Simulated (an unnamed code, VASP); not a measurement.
# Fe3Ge in VASP and in the unnamed code

File INCAR:

```
SYSTEM = Fe3Ge
ALGO     = Normal         ! electronic algorithm
EDIFF    = 1E-6           ! SCF threshold, eV
ENCUT    = 620            ! plane-wave cutoff, eV
GGA      = PS             ! functional
GGA_COMPAT= .False.      
ISIF     = 2              ! what is computed and relaxed
ISMEAR   = -1             ! smearing method
KPAR     = 8            
LASPH    = .True.         ! aspherical terms in the spheres
LCHARG   = .True.         ! write CHGCAR
LMAXMIX  = 4              ! l up to which the mixer works
LNONCOLLINEAR= .True.         ! non-collinear magnetism
LORBIT   = 11             ! projections on sites
LREAL    = .False.        ! projectors in reciprocal space
LVHAR    = .True.       
LWAVE    = .False.        ! write WAVECAR
MAGMOM   = 0 0 2.2 0 0 2.2 0 0 -2.2 0 0 0 ! initial moments
NBANDS   = 52             ! bands
NELM     = 200            ! most SCF steps
PREC     = Accurate       ! precision mode
SIGMA    = 0.03           ! smearing width, eV
```

File KPOINTS:

```
k-points
0
Gamma
  9 9 9
  0 0 0
```

Contents of POSCAR:

```
Fe3Ge
1.0
    3.6605005200      0.0000000000      0.0000000000
    0.0000000000      3.6605005200      0.0000000000
    0.0000000000      0.0000000000      3.6605005200
Fe Ge
3 1
Direct
    0.0000000000      0.5000000000      0.5000000000
    0.5000000000      0.5000000000      0.0000000000
    0.5000000000      0.0000000000      0.5000000000
    0.0000000000      0.0000000000      0.0000000000
```

Input for the unnamed code:

```yaml
crystal:
  lattice:
    - [3.66050052, 0.0, 0.0]
    - [0.0, 3.66050052, 0.0]
    - [0.0, 0.0, 3.66050052]
  atoms:
    - { symbol: Fe, position: [0.0, 0.5, 0.5], spin: 2.2, spin_axis: [0.0, 0.0, 1.0] }
    - { symbol: Fe, position: [0.5, 0.5, 0.0], spin: 2.2, spin_axis: [0.0, 0.0, 1.0] }
    - { symbol: Fe, position: [0.5, 0.0, 0.5], spin: 2.2, spin_axis: [0.0, 0.0, -1.0] }
    - { symbol: Ge, position: [0.0, 0.0, 0.0] }
magnetization:
  noncollinear: true
kpoints:
  mp_grid: { grid: [9, 9, 9] }
scf:
  occupations: { method: fermi_dirac, width: 0.03 }
  lower_state_search: "off"
hamiltonian:
  xc: pbesol
  pseudopotentials: { kind: paw }
output:
  eigenvalues: false
  write_density: true
  write_potential: true
  elf: true
  volumetric_format: npy
```

Alike in both runs: task single point; functional PBEsol; k mesh 9 × 9 × 9; occupations fermi-dirac, width 0.03 eV; non-collinear spin.

|  | VASP | unnamed code |
| --- | --- | --- |
| version | VASP 6.6.1 | unnamed code |
| potentials or method | VASP PAW PBE potentials, release 64 (Fe, Ge_d) | PAW with the unnamed code's default frozen-core files, scalar-relativistic |
| plane-wave cutoff (eV) | 620 | 420 |
| valence electrons in the cell | 38 | 62 |

The unnamed code gave:

| Quantity | Value |
| --- | --- |
| net moment per atom (μB) | 0.54 |
| size of the moment on the site where the two differ most (μB) | 1.83 |

What did VASP give for the same quantities?

net moment per atom (μB): 0.54; size of the moment on the site where the two differ most (μB): 1.99.

VASP's potentials were made for PBE, not for PBEsol. Site moments also hang on the region over which each program counts them. VASP's potentials hold 38 valence electrons a cell and the unnamed code's 62, so a difference there can come from the potentials and not from the codes.

How long it took:

- unnamed code: 39 s of wall time on 2 threads of an Intel Xeon Platinum 8375C (Ice Lake), started by `dft run input.yaml --threads 2 --pin off --max-ram 6144MiB --backend cpu --events-out ev --progress --plain --runs-dir out`.

Each time is that of a single run on a host shared with other jobs, which can slow it. A run may also have computed things that aren't shown. The unnamed code was a development build. These times show the scale of the cost.
